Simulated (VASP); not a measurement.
Set up this calculation in VASP 6.6.1, as the native input.

| Property | Result |
| --- | --- |
| Task | single point |
| Functional | PBEsol |
| Potentials or basis | VASP PAW PBE potentials, release 64 (Fe, Co) |
| Cutoff | 600 eV |
| k mesh | 18 × 18 × 18 |
| Occupations | gaussian, width 0.15 eV |
| Spin | no spin polarisation |
| Dipole correction | no |
| Further INCAR settings | ALGO = Normal; EDIFF = 1e-06; NBANDS = 16 |

The structure of FeCo lies in POSCAR:

```
FeCo
1.0
    2.7428907279      0.0000000000      0.0000000000
    0.0000000000      2.7428907279      0.0000000000
    0.0000000000      0.0000000000      2.7428907279
Fe Co
1 1
Direct
    0.5000000000      0.5000000000      0.5000000000
    0.0000000000      0.0000000000      0.0000000000
```

These files were run (other wordings do the same):

INCAR

```
PREC = Accurate
ENCUT = 600
EDIFF = 1E-6
ISMEAR = 0
SIGMA = 0.15
LREAL = False
LASPH = True
NELM = 120
ALGO = Normal
ISIF = 2
LWAVE = False
LCHARG = True
GGA = PS
LELF = True
LVHAR = True
NBANDS = 16
GGA_COMPAT = False
```

KPOINTS

```
Automatic mesh
0
Gamma
  18 18 18
```

Potentials or basis: VASP PAW PBE potentials, release 64 (Fe, Co).

Command:

```sh
$ cat potpaw_PBE.64/Fe/POTCAR potpaw_PBE.64/Co/POTCAR > POTCAR
$ mpirun -np 1 vasp_std > vasp.out
```

Results of the run:

The pressure is -6.2 GPa and the band gap on the k mesh is zero (an odd number of electrons rules out a gap without spin polarisation).

Caveat: the cell stands under tension; the PAW data sets were made with another functional, which shifts forces and pressure a little; the run has no spin polarisation.

It took 58 s on 1 thread of Intel Xeon 8259CL, on a shared host, peak memory 0.23 GiB.
